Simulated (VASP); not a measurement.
# MoS2 (P6_3/mmc) in VASP: relaxation of cell and atoms with PBEsol

Aim: the relaxation of cell and atoms of MoS2 with PBEsol.

All numbers are computed with VASP 6.6.1; they aren't measurements. Logs are shortened: lines on timing, memory, paths and dates and some standing lists are left out, and cuts for length are marked.

## 1. The cell of the first run

The structure is hexagonal, space group P6_3/mmc (No. 194). Conventional cell: a = 3.141 Å, b = 3.141 Å, c = 12.534 Å, α = 90.00°, β = 90.00°, γ = 120.00°. Mo (site symmetry -6m2) has 6 S at 2.39 Å and 6 Mo at 3.14 Å within 3.2 Å. S (site symmetry 3m) has 3 Mo at 2.39 Å and 7 S at 3.12 to 3.14 Å within 3.2 Å.

## 2. Relaxation of cell and atoms, PBEsol

File INCAR:

```
PREC = Accurate
ENCUT = 600
EDIFF = 1E-6
ISMEAR = 0
SIGMA = 0.02
LREAL = False
LASPH = True
NELM = 80
ALGO = Normal
ISIF = 3
LWAVE = False
LCHARG = False
GGA = PS
IBRION = 2
NSW = 100
EDIFFG = -0.005
```

File KPOINTS:

```
regular mesh
0
Gamma
  12 12 4
```

File POSCAR:

```
MoS2
1.0
    3.1407516797      0.0000000000      0.0000000000
   -1.5703758399      2.7199707416      0.0000000000
    0.0000000000      0.0000000000     12.5342799261
Mo S
2 4
Direct
    0.3333333333      0.6666666667      0.2500000000
    0.6666666667      0.3333333333      0.7500000000
    0.3333333333      0.6666666667      0.6255849278
    0.6666666667      0.3333333333      0.1255849278
    0.3333333333      0.6666666667      0.8744150722
    0.6666666667      0.3333333333      0.3744150722
```

Potentials or basis: VASP PAW PBE potentials, release 64 (Mo_sv, S).

Command:

```bash
cat potpaw_PBE.64/Mo_sv/POTCAR potpaw_PBE.64/S/POTCAR > POTCAR
mpirun -np 1 vasp_std > vasp.out
```

OUTCAR:

```text
PREC = Accurate
   ENCUT = 600
   EDIFF = 1E-6
   ISMEAR = 0
   LREAL = False
   LASPH = True
   NELM = 80
   ISIF = 3
   GGA = PS
   IBRION = 2
   NSW = 100
   EDIFFG = -0.005

 ion  position               nearest neighbor table
   1  0.333  0.667  0.250-   4 2.39   6 2.39   4 2.39   6 2.39   4 2.39   6 2.39
   2  0.667  0.333  0.750-   3 2.39   5 2.39   3 2.39   5 2.39   3 2.39   5 2.39
   3  0.333  0.667  0.626-   2 2.39   2 2.39   2 2.39
   4  0.667  0.333  0.126-   1 2.39   1 2.39   1 2.39
   5  0.333  0.667  0.874-   2 2.39   2 2.39   2 2.39
   6  0.667  0.333  0.374-   1 2.39   1 2.39   1 2.39

  LATTYP: Found a hexagonal cell.
 ALAT       =     3.1407516797
 C/A-ratio  =     3.9908535295

  Lattice vectors:

 A1 = (   3.1407516797,   0.0000000000,   0.0000000000)
 A2 = (  -1.5703758399,   2.7199707416,   0.0000000000)
 A3 = (   0.0000000000,   0.0000000000,  12.5342799261)

Analysis of symmetry for initial positions (statically):
=====================================================================
 Subroutine PRICEL returns:
 Original cell was already a primitive cell.

 Routine SETGRP: Setting up the symmetry group for a
 hexagonal supercell.

 Subroutine GETGRP returns: Found 24 space group operations
 (whereof 12 operations were pure point group operations)
 out of a pool of 24 trial point group operations.

The static configuration has the point symmetry D_3d.
 The point group associated with its full space group is D_6h.

Analysis of symmetry for dynamics (positions and initial velocities):
=====================================================================
 Subroutine PRICEL returns:
 Original cell was already a primitive cell.

 Routine SETGRP: Setting up the symmetry group for a
 hexagonal supercell.

 Subroutine GETGRP returns: Found 24 space group operations
 (whereof 12 operations were pure point group operations)
 out of a pool of 24 trial point group operations.

The dynamic configuration has the point symmetry D_3d.
 The point group associated with its full space group is D_6h.

 Subroutine INISYM returns: Found 24 space group operations
 (whereof 12 operations are pure point group operations),
 and found     1 'primitive' translations

----------------------------------------------------------------------------------------

                                     Primitive cell

  volume of cell :     107.0773

  direct lattice vectors                    reciprocal lattice vectors
     3.140751680  0.000000000  0.000000000     0.318395117  0.183825507  0.000000000
    -1.570375840  2.719970742  0.000000000     0.000000000  0.367651014  0.000000000
     0.000000000  0.000000000 12.534279926     0.000000000  0.000000000  0.079781208

  length of vectors
     3.140751680  3.140751680 12.534279926     0.367651014  0.367651014  0.079781208

  position of ions in fractional coordinates (direct lattice)
     0.333333333  0.666666667  0.250000000
     0.666666667  0.333333333  0.750000000
     0.333333333  0.666666667  0.625584928
     0.666666667  0.333333333  0.125584928
     0.333333333  0.666666667  0.874415072
     0.666666667  0.333333333  0.374415072

  ion indices of the primitive-cell ions
   primitive index   ion index
                 1           1
                 2           2
                 3           3
                 4           4
                 5           5
                 6           6

----------------------------------------------------------------------------------------

 KPOINTS: regular mesh

Automatic generation of k-mesh.
 Grid dimensions read from file:
 generate k-points for:   12   12    4

 Generating k-lattice:
[... 74 lines left out ...]
   NUPDOWN=      -1.0000    fix difference up-down
   EMIN   =  10.00;   EMAX   =-10.00  energy-range for DOS
   EFERMI =   0.00;   METHOD = LEGACY
   ISMEAR =     0;   SIGMA  =   0.02  broadening in eV -4-tet -1-fermi 0-gaus
   EFERMI_NEDOS =   21; number of points for ismear=-14 and -15
   IALGO  =     38    algorithm
   IMIX   =      4    mixing-type and parameters
     AMIX     =   0.40;   BMIX     =  1.00
     AMIX_MAG =   1.60;   BMIX_MAG =  1.00
  volume/ion in A,a.u.               =      17.85       120.43
  Fermi-wavevector in a.u.,A,eV,Ry     =   1.286797  2.431695 22.529177  1.655848
  Thomas-Fermi vector in A             =   2.418850
   LORBIT       =      0    0 simple, 1 ext, 2 COOP (PROOUT), +10 PAW based schemes
   GGA     = PS    functional components
   LHFCALC =     F    Hartree Fock is set to
   AEXX    =    0.0000 exact exchange contribution
   IVDW    =     0    specifies the selected vdW correction
   LEPSILON=     F    determine dielectric tensor
   LRPA    =     F    only Hartree local field effects (RPA)
 conjugate gradient relaxation of ions
 non-spin polarized calculation
 Gauss-broadening in eV      SIGMA  =   0.02
  energy-cutoff  :      600.00
  volume of cell :      107.08
 maximum number of plane-waves:      3602
 NGX is ok and might be reduce to    28

--------------------------------------- Ionic step        1  -------------------------------------------

 number of electron      52.0000001 magnetization

 Free energy of the ion-electron system (eV)
  ---------------------------------------------------
  ext. energy  EPLUGINS =         0.00000000
  ---------------------------------------------------
  free energy    TOTEN  =       -46.90735870 eV

  energy without entropy =      -46.90735870  energy(sigma->0) =      -46.90735870

------------------------ aborting loop because EDIFF is reached ----------------------------------------

  FORCE on cell =-STRESS in cart. coord.  units (eV):
  Direction    XX          YY          ZZ          XY          YZ          ZX
  --------------------------------------------------------------------------------------
  -------------------------------------------------------------------------------------
  Total        0.0308344      0.0308344     -0.0186495     -0.0000000      0.0000000      0.0000000
  in kB        0.4613691      0.4613691     -0.2790488     -0.0000000      0.0000000      0.0000000
  external PRESSURE =       0.2145631 kB  Pullay stress =       0.0000000 kB

 VOLUME and BASIS-vectors are now :
 -----------------------------------------------------------------------------
  energy-cutoff  :      600.00
  volume of cell :      107.08
      direct lattice vectors                 reciprocal lattice vectors
     3.140751680  0.000000000  0.000000000     0.318395117  0.183825507  0.000000000
    -1.570375840  2.719970742  0.000000000     0.000000000  0.367651014  0.000000000
     0.000000000  0.000000000 12.534279926     0.000000000  0.000000000  0.079781208

 POSITION                                       TOTAL-FORCE (eV/Angst)
 -----------------------------------------------------------------------------------
     -0.00000      1.81331      3.13357        -0.000000     -0.000000      0.000000
      1.57038      0.90666      9.40071         0.000000      0.000000      0.000000
     -0.00000      1.81331      7.84126        -0.000000     -0.000000      0.005780
      1.57038      0.90666      1.57412         0.000000      0.000000      0.005780
     -0.00000      1.81331     10.96016         0.000000     -0.000000     -0.005780
      1.57038      0.90666      4.69302         0.000000      0.000000     -0.005780
 -----------------------------------------------------------------------------------
    total drift:                               -0.000000      0.000000     -0.000000

  FREE ENERGIE OF THE ION-ELECTRON SYSTEM (eV)
  ---------------------------------------------------
  free  energy   TOTEN  =       -46.9073587043 eV

  energy  without entropy=      -46.9073587043  energy(sigma->0) =      -46.90735870

--------------------------------------- Ionic step        2  -------------------------------------------

 number of electron      52.0000001 magnetization

 Free energy of the ion-electron system (eV)
  ---------------------------------------------------
  ext. energy  EPLUGINS =         0.00000000
  ---------------------------------------------------
  free energy    TOTEN  =       -46.90737028 eV

  energy without entropy =      -46.90737028  energy(sigma->0) =      -46.90737028

 E-fermi :   7.5485     XC(G=0): -10.9508

 val. band max:        7.3212589004   @ k =   0.0000   0.0000   0.0000
 cond. band min:       8.2957878781   @ k =   0.1667   0.1667   0.0000
 fundamental gap:      0.9745289777
 Fermi energy:         7.5484762373

 k-point     1 :       0.0000    0.0000    0.0000
  band No.  band energies     occupation
      1     -53.9769      2.00000
      2     -53.9769      2.00000
      3     -28.1886      2.00000
      4     -28.1885      2.00000
      5     -27.9263      2.00000
      6     -27.9263      2.00000
[... 805 lines left out ...]
     30       9.3705      0.00000
     31      10.0976      0.00000

 [... further k-points ...]

------------------------ aborting loop because EDIFF is reached ----------------------------------------

  FORCE on cell =-STRESS in cart. coord.  units (eV):
  Direction    XX          YY          ZZ          XY          YZ          ZX
  --------------------------------------------------------------------------------------
  -------------------------------------------------------------------------------------
  Total        0.0113992      0.0113992      0.0276628     -0.0000000      0.0000000      0.0000000
  in kB        0.1705057      0.1705057      0.4137709     -0.0000000      0.0000000      0.0000000
  external PRESSURE =       0.2515941 kB  Pullay stress =       0.0000000 kB

 VOLUME and BASIS-vectors are now :
 -----------------------------------------------------------------------------
  energy-cutoff  :      600.00
  volume of cell :      107.11
      direct lattice vectors                 reciprocal lattice vectors
     3.141530341 -0.000000000  0.000000000     0.318316200  0.183779944 -0.000000000
    -1.570765171  2.720645082  0.000000000     0.000000000  0.367559887 -0.000000000
     0.000000000  0.000000000 12.532400409    -0.000000000 -0.000000000  0.079793173

 POSITION                                       TOTAL-FORCE (eV/Angst)
 -----------------------------------------------------------------------------------
     -0.00000      1.81376      3.13310         0.000000      0.000000      0.000000
      1.57077      0.90688      9.39930        -0.000000     -0.000000      0.000000
     -0.00000      1.81376      7.84036        -0.000000      0.000000      0.001182
      1.57077      0.90688      1.57416         0.000000      0.000000      0.001182
     -0.00000      1.81376     10.95824        -0.000000     -0.000000     -0.001182
      1.57077      0.90688      4.69204         0.000000     -0.000000     -0.001182
 -----------------------------------------------------------------------------------
    total drift:                               -0.000000      0.000000     -0.000000

  FREE ENERGIE OF THE ION-ELECTRON SYSTEM (eV)
  ---------------------------------------------------
  free  energy   TOTEN  =       -46.9073702834 eV

  energy  without entropy=      -46.9073702834  energy(sigma->0) =      -46.90737028

 reached required accuracy - stopping structural energy minimisation
```

It took 3 min on 1 thread of Intel Xeon 6975P-C (Granite Rapids), shared host; peak memory 0.38 GiB.

Results:

| Item | Value |
| --- | --- |
| Free energy | -46.9074 eV |
| Relaxed volume | 17.85 Å³/atom |
| Relaxed cell | a = 3.142 Å, b = 3.142 Å, c = 12.532 Å, α = 90.00°, β = 90.00°, γ = 120.00° |
| Space group after relaxing (to 0.1 Å) | P6_3/mmc (No. 194) |
| Energy gained by relaxing | 0.0 meV/atom |
| Ionic steps | 2 |
| Pressure after relaxing | 0.0 GPa |
| Band gap on the k mesh | 0.97 eV (least direct gap 1.74 eV) |

Final structure:
```xyz
6
Lattice="3.1415 0.0000 0.0000 -1.5708 2.7206 0.0000 0.0000 0.0000 12.5324" Properties=species:S:1:pos:R:3 pbc="T T T"
Mo    0.0000    1.8138    3.1331
Mo    1.5708    0.9069    9.3993
S     0.0000    1.8138    7.8404
S     1.5708    0.9069    1.5742
S     0.0000    1.8138   10.9582
S     1.5708    0.9069    4.6920
```

Caveat: the PAW data sets were made with another functional, which shifts forces and pressure a little; this functional lacks dispersion, which binds layers or chains, so the pressure and a relaxed spacing across them are unreliable. Expect the measured gap to be larger: semilocal functionals such as PBEsol lack the derivative discontinuity.
